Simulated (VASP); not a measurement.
# Dy3GaS2 (Cmmm) in VASP: single point with PBE

Aim: the single point of Dy3GaS2 with PBE.

Everything below comes from runs of VASP 6.6.1. Logs are shortened: lines on timing, memory, paths and dates and some standing lists are left out, and cuts for length are marked.

## (1) The cell of the first run

Symmetry: Cmmm, No. 65, orthorhombic system. The conventional cell has a = 8.273 Å, b = 8.541 Å, c = 7.792 Å, α = 90.00°, β = 90.00°, γ = 90.00°. Within 3.9 Å of Dy (site symmetry 2/m) lie 2 Dy at 2.97 Å and 2 Ga at 2.97 Å and 4 S at 3.83 Å. Within 3.2 Å of Dy (site symmetry mmm) lie 2 S at 2.42 Å and 4 Dy at 2.97 Å. Within 3.9 Å of Ga (site symmetry mmm) lie 4 Dy at 2.97 Å. Within 3.2 Å of S (site symmetry mm2) lie 1 Dy at 2.42 Å and 1 S at 2.95 Å.

The cell was generated, and may not be a known phase.

## (2) Single point, PBE

Input file INCAR:

```
SYSTEM = Dy3GaS2
PREC = Accurate
ENCUT = 500
EDIFF = 1E-6
ISMEAR = 0
SIGMA = 0.2
LREAL = .FALSE.
LASPH = .TRUE.
NELM = 200
ALGO = Normal
ISIF = 2
LWAVE = .FALSE.
LCHARG = .FALSE.
GGA = PE
NBANDS = 35
GGA_COMPAT = .FALSE.
LMAXMIX = 6
```

Input file KPOINTS:

```
Automatic mesh
0
G
  3 3 3
  0 0 0
```

Input file POSCAR:

```
Dy3GaS2
1.0
    4.1365956292     -4.2703692596      0.0000000000
    4.1365956292      4.2703692596      0.0000000000
    0.0000000000      0.0000000000      7.7918333772
Dy Ga S
3 1 2
Direct
    0.0000000000      0.5000000000      0.0000000000
    0.5000000000      0.0000000000      0.0000000000
    0.5000000000      0.5000000000      0.0000000000
    0.0000000000      0.0000000000      0.0000000000
    0.5000000000      0.5000000000      0.6891972295
    0.5000000000      0.5000000000      0.3108027705
```

Potentials or basis: VASP PAW PBE potentials, release 64 (Dy_3, Ga_d, S), 4f in core.

Started as:

```console
> cat potpaw_PBE.64/Dy_3/POTCAR potpaw_PBE.64/Ga_d/POTCAR potpaw_PBE.64/S/POTCAR > POTCAR
> mpirun -np 1 vasp_std > vasp.out
```

OUTCAR:

```text
SYSTEM = Dy3GaS2
   PREC = Accurate
   ENCUT = 500
   EDIFF = 1E-6
   ISMEAR = 0
   LREAL = .FALSE.
   LASPH = .TRUE.
   NELM = 200
   ISIF = 2
   GGA = PE

 ion  position               nearest neighbor table
   1  0.000  0.500  0.000-   3 2.97   4 2.97   4 2.97   3 2.97
   2  0.500  0.000  0.000-   3 2.97   4 2.97   3 2.97   4 2.97
   3  0.500  0.500  0.000-   5 2.42   6 2.42   1 2.97   2 2.97   2 2.97   1 2.97
   4  0.000  0.000  0.000-   1 2.97   2 2.97   1 2.97   2 2.97
   5  0.500  0.500  0.689-   3 2.42
   6  0.500  0.500  0.311-   3 2.42

  LATTYP: Found a base centered orthorhombic cell.
 ALAT       =     8.2731912584
 B/A-ratio  =     1.0323390639
 C/A-ratio  =     0.9418171457

  Lattice vectors:

 A1 = (   4.1365956292,  -4.2703692596,   0.0000000000)
 A2 = (   4.1365956292,   4.2703692596,   0.0000000000)
 A3 = (   0.0000000000,   0.0000000000,   7.7918333772)

Analysis of symmetry for initial positions (statically):
=====================================================================
 Subroutine PRICEL returns:
 Original cell was already a primitive cell.

 Routine SETGRP: Setting up the symmetry group for a
 base centered orthorhombic supercell.

 Subroutine GETGRP returns: Found  8 space group operations
 (whereof  8 operations were pure point group operations)
 out of a pool of  8 trial point group operations.

The static configuration has the point symmetry D_2h.

Analysis of symmetry for dynamics (positions and initial velocities):
=====================================================================
 Subroutine PRICEL returns:
 Original cell was already a primitive cell.

 Routine SETGRP: Setting up the symmetry group for a
 base centered orthorhombic supercell.

 Subroutine GETGRP returns: Found  8 space group operations
 (whereof  8 operations were pure point group operations)
 out of a pool of  8 trial point group operations.

The dynamic configuration has the point symmetry D_2h.

 Subroutine INISYM returns: Found  8 space group operations
 (whereof  8 operations are pure point group operations),
 and found     1 'primitive' translations

----------------------------------------------------------------------------------------

                                     Primitive cell

  volume of cell :     275.2822

  direct lattice vectors                    reciprocal lattice vectors
     4.136595629 -4.270369260  0.000000000     0.120872342 -0.117085893  0.000000000
     4.136595629  4.270369260  0.000000000     0.120872342  0.117085893  0.000000000
     0.000000000  0.000000000  7.791833377     0.000000000  0.000000000  0.128339500

  length of vectors
     5.945374422  5.945374422  7.791833377     0.168283182  0.168283182  0.128339500

  position of ions in fractional coordinates (direct lattice)
     0.000000000  0.500000000  0.000000000
     0.500000000  0.000000000  0.000000000
     0.500000000  0.500000000  0.000000000
     0.000000000  0.000000000  0.000000000
     0.500000000  0.500000000  0.689197230
     0.500000000  0.500000000  0.310802770

  ion indices of the primitive-cell ions
   primitive index   ion index
                 1           1
                 2           2
                 3           3
                 4           4
                 5           5
                 6           6

----------------------------------------------------------------------------------------

 KPOINTS: Automatic mesh

Automatic generation of k-mesh.
 Grid dimensions read from file:
 generate k-points for:    3    3    3

 Generating k-lattice:

  Cartesian coordinates                     Fractional coordinates (reciprocal lattice)
     0.040290781 -0.039028631  0.000000000     0.333333333  0.000000000  0.000000000
     0.040290781  0.039028631  0.000000000     0.000000000  0.333333333  0.000000000
     0.000000000  0.000000000  0.042779833     0.000000000  0.000000000  0.333333333

  Length of vectors
     0.056094394  0.056094394  0.042779833

  Shift w.r.t. Gamma in fractional coordinates (k-lattice)
     0.000000000  0.000000000  0.000000000

 Subroutine IBZKPT returns following result:
 ===========================================

 Found      8 irreducible k-points:

 Following reciprocal coordinates:
            Coordinates               Weight
  0.000000  0.000000  0.000000      1.000000
  0.333333  0.000000  0.000000      4.000000
  0.333333  0.333333  0.000000      2.000000
 -0.333333  0.333333  0.000000      2.000000
  0.000000  0.000000  0.333333      2.000000
  0.333333  0.000000  0.333333      8.000000
  0.333333  0.333333  0.333333      4.000000
 -0.333333  0.333333  0.333333      4.000000
   k-points           NKPTS =      8   k-points in BZ     NKDIM =      8   number of bands    NBANDS=     35
   number of dos      NEDOS =    301   number of ions     NIONS =      6
   total plane-waves  NPLWV = 138240
   dimension x,y,z NGX =    48 NGY =   48 NGZ =   60
   dimension x,y,z NGXF=    96 NGYF=   96 NGZF=  120
   ions per type =               3   1   2
   NGX,Y,Z   is equivalent  to a cutoff of  13.42, 13.42, 12.80 a.u.
   NGXF,Y,Z  is equivalent  to a cutoff of  26.84, 26.84, 25.60 a.u.
 SYSTEM =  Dy3GaS2
   PREC   = accura    normal or accurate (medium, high low for compatibility)
   ISTART =      0    job   : 0-new  1-cont  2-samecut
   ICHARG =      2    charge: 1-file 2-atom 10-const
   ISPIN  =      1    spin polarized calculation?
   LNONCOLLINEAR =      F non collinear calculations
   LSORBIT =      F    spin-orbit coupling
   LASPH  =      T    aspherical Exc in radial PAW
   ENCUT  =  500.0 eV  36.75 Ry    6.06 a.u.  10.84 10.84 14.21*2*pi/ulx,y,z
   NELM   =    200;   NELMIN=  2; NELMDL= -5     # of ELM steps
   EDIFF  = 0.1E-05   stopping-criterion for ELM
   LREAL  =      F    real-space projection
   EDIFFG = 0.1E-04   stopping-criterion for IOM
   NSW    =      0    number of steps for IOM
   IBRION =     -1    ionic relax: 0-MD 1-quasi-New 2-CG
   NFREE  =      0    steps in history (QN), initial steepest desc. (CG)
   ISIF   =      2    stress and relaxation
   ISYM   =      2    0-nonsym 1-usesym 2-fastsym
   POTIM  = 0.5000    time-step for ionic-motion
   TEBEG  =    0.0;   TEEND  =   0.0 temperature during run
   PSTRESS=    0.0 pullay stress
   NELECT =      52.0000    total number of electrons
   NUPDOWN=      -1.0000    fix difference up-down
   EMIN   =  10.00;   EMAX   =-10.00  energy-range for DOS
   EFERMI =   0.00;   METHOD = LEGACY
   ISMEAR =     0;   SIGMA  =   0.20  broadening in eV -4-tet -1-fermi 0-gaus
   EFERMI_NEDOS =   21; number of points for ismear=-14 and -15
   IALGO  =     38    algorithm
   IMIX   =      4    mixing-type and parameters
     AMIX     =   0.40;   BMIX     =  1.00
     AMIX_MAG =   1.60;   BMIX_MAG =  1.00
  volume/ion in A,a.u.               =      45.88       309.62
  Fermi-wavevector in a.u.,A,eV,Ry     =   0.939326  1.775070 12.004886  0.882334
  Thomas-Fermi vector in A             =   2.066627
   LORBIT       =      0    0 simple, 1 ext, 2 COOP (PROOUT), +10 PAW based schemes
   GGA     = PE    functional components
   LHFCALC =     F    Hartree Fock is set to
   AEXX    =    0.0000 exact exchange contribution
   IVDW    =     0    specifies the selected vdW correction
   LEPSILON=     F    determine dielectric tensor
   LRPA    =     F    only Hartree local field effects (RPA)
 non-spin polarized calculation
 Gauss-broadening in eV      SIGMA  =   0.20
  energy-cutoff  :      500.00
  volume of cell :      275.28
 maximum number of plane-waves:      7032
 NGX is ok and might be reduce to    48
   NGX = 21   NGY = 21   NGZ = 29

 number of electron      51.9999994 magnetization

 Free energy of the ion-electron system (eV)
  ---------------------------------------------------
  ext. energy  EPLUGINS =         0.00000000
  ---------------------------------------------------
  free energy    TOTEN  =       -22.85049610 eV

  energy without entropy =      -22.76601217  energy(sigma->0) =      -22.80825413

 E-fermi :   0.0936     XC(G=0):  -6.7174

 val. band max:        0.0576390379   @ k =  -0.3333   0.3333   0.3333
 cond. band min:       0.2218043957   @ k =   0.3333   0.3333   0.0000
 fundamental gap:      0.1641653578
 Fermi energy:         0.0936478776

 k-point     1 :       0.0000    0.0000    0.0000
  band No.  band energies     occupation
      1     -24.4534      2.00000
      2     -24.4329      2.00000
      3     -24.3503      2.00000
      4     -24.3307      2.00000
      5     -23.9028      2.00000
      6     -23.8850      2.00000
[... 27 lines left out ...]
     34       2.1990      0.00000
     35       2.3513      0.00000

 k-point     2 :       0.3333    0.0000    0.0000
  band No.  band energies     occupation
      1     -24.4387      2.00000
      2     -24.3442      2.00000
      3     -24.3339      2.00000
      4     -24.2516      2.00000
      5     -23.9066      2.00000
      6     -23.8945      2.00000
[... 27 lines left out ...]
     34       2.0657      0.00000
     35       3.2547      0.00000

 k-point     3 :       0.3333    0.3333    0.0000
  band No.  band energies     occupation
      1     -24.3393      2.00000
      2     -24.3359      2.00000
      3     -24.2646      2.00000
      4     -24.2336      2.00000
      5     -23.9315      2.00000
      6     -23.8750      2.00000
[... 27 lines left out ...]
     34       2.5622      0.00000
     35       2.6832      0.00000

 k-point     4 :      -0.3333    0.3333    0.0000
  band No.  band energies     occupation
      1     -24.3408      2.00000
      2     -24.3344      2.00000
      3     -24.2710      2.00000
      4     -24.2284      2.00000
      5     -23.9358      2.00000
      6     -23.8691      2.00000
[... 27 lines left out ...]
     34       2.5372      0.00000
     35       2.6063      0.00000

 k-point     5 :       0.0000    0.0000    0.3333
  band No.  band energies     occupation
      1     -24.4534      2.00000
      2     -24.4330      2.00000
      3     -24.3504      2.00000
      4     -24.3308      2.00000
      5     -23.9028      2.00000
      6     -23.8850      2.00000
[... 27 lines left out ...]
     34       2.0999      0.00000
     35       2.2761      0.00000

 k-point     6 :       0.3333    0.0000    0.3333
  band No.  band energies     occupation
      1     -24.4387      2.00000
      2     -24.3442      2.00000
      3     -24.3339      2.00000
      4     -24.2516      2.00000
      5     -23.9066      2.00000
      6     -23.8945      2.00000
[... 27 lines left out ...]
     34       2.1368      0.00000
     35       3.0817      0.00000

 k-point     7 :       0.3333    0.3333    0.3333
  band No.  band energies     occupation
      1     -24.3393      2.00000
      2     -24.3359      2.00000
      3     -24.2646      2.00000
      4     -24.2336      2.00000
      5     -23.9315      2.00000
      6     -23.8750      2.00000
[... 27 lines left out ...]
     34       2.4156      0.00000
     35       2.5937      0.00000

 k-point     8 :      -0.3333    0.3333    0.3333
  band No.  band energies     occupation
      1     -24.3408      2.00000
      2     -24.3344      2.00000
      3     -24.2710      2.00000
      4     -24.2284      2.00000
      5     -23.9358      2.00000
      6     -23.8691      2.00000
[... 27 lines left out ...]
     34       2.5285      0.00000
     35       2.6689      0.00000

------------------------ aborting loop because EDIFF is reached ----------------------------------------

  FORCE on cell =-STRESS in cart. coord.  units (eV):
  Direction    XX          YY          ZZ          XY          YZ          ZX
  --------------------------------------------------------------------------------------
  -------------------------------------------------------------------------------------
  Total       -0.0820129      0.1324891      0.8639018      0.0000000      0.0000000      0.0000000
  in kB       -0.4773252      0.7711035      5.0280181      0.0000000      0.0000000      0.0000000
  external PRESSURE =       1.7739322 kB  Pullay stress =       0.0000000 kB

 VOLUME and BASIS-vectors are now :
 -----------------------------------------------------------------------------
  energy-cutoff  :      500.00
  volume of cell :      275.28
      direct lattice vectors                 reciprocal lattice vectors
     4.136595629 -4.270369260  0.000000000     0.120872342 -0.117085893  0.000000000
     4.136595629  4.270369260  0.000000000     0.120872342  0.117085893  0.000000000
     0.000000000  0.000000000  7.791833377     0.000000000  0.000000000  0.128339500

 POSITION                                       TOTAL-FORCE (eV/Angst)
 -----------------------------------------------------------------------------------
      2.06830      2.13518      0.00000         0.000000     -0.000000      0.000000
      2.06830     -2.13518      0.00000         0.000000     -0.000000      0.000000
      4.13660      0.00000      0.00000         0.000000      0.000000      0.000000
      0.00000      0.00000      0.00000         0.000000     -0.000000      0.000000
      4.13660      0.00000      5.37011        -0.000000     -0.000000     -0.082280
      4.13660      0.00000      2.42172         0.000000     -0.000000      0.082280
 -----------------------------------------------------------------------------------
    total drift:                                0.000000      0.000000      0.000000

  FREE ENERGIE OF THE ION-ELECTRON SYSTEM (eV)
  ---------------------------------------------------
  free  energy   TOTEN  =       -22.8504960953 eV

  energy  without entropy=      -22.7660121736  energy(sigma->0) =      -22.80825413
```

It took 60 s on 1 thread of AMD EPYC 9R45 (Zen 5), shared host; peak memory 0.36 GiB.

Results:

```
Free energy            : -22.8505 eV
Pressure               : 0.2 GPa
Largest force          : 0.082 eV/Å
Band gap on the k mesh : zero (bands 26 and 27 overlap by 0.29 eV)
```

Forces on the atoms (eV/Å):
```
Dy   0.000  0.000  0.000
Dy   0.000  0.000  0.000
Dy   0.000  0.000  0.000
Ga   0.000  0.000  0.000
S    0.000  0.000 -0.082
S    0.000  0.000  0.082
```

Levels at points of the mesh, in eV from the Fermi level:
```
           k point  band 23  band 24  band 25  band 26  band 27  band 28  band 29  band 30
(0.00, 0.00, 0.00)    -1.68    -1.28    -0.73     0.21     0.64     0.65     0.92     1.23
```

Caveat: spin-orbit coupling is left out, which moves the levels of the heavy elements; this functional lacks dispersion, which binds layers or chains, so the pressure and a relaxed spacing across them are unreliable; the 4f electrons are frozen in the core, so they carry no moment and show no levels; the run has no spin polarisation.

The gap in the log of VASP goes by the Fermi energy; the results here count the filled bands.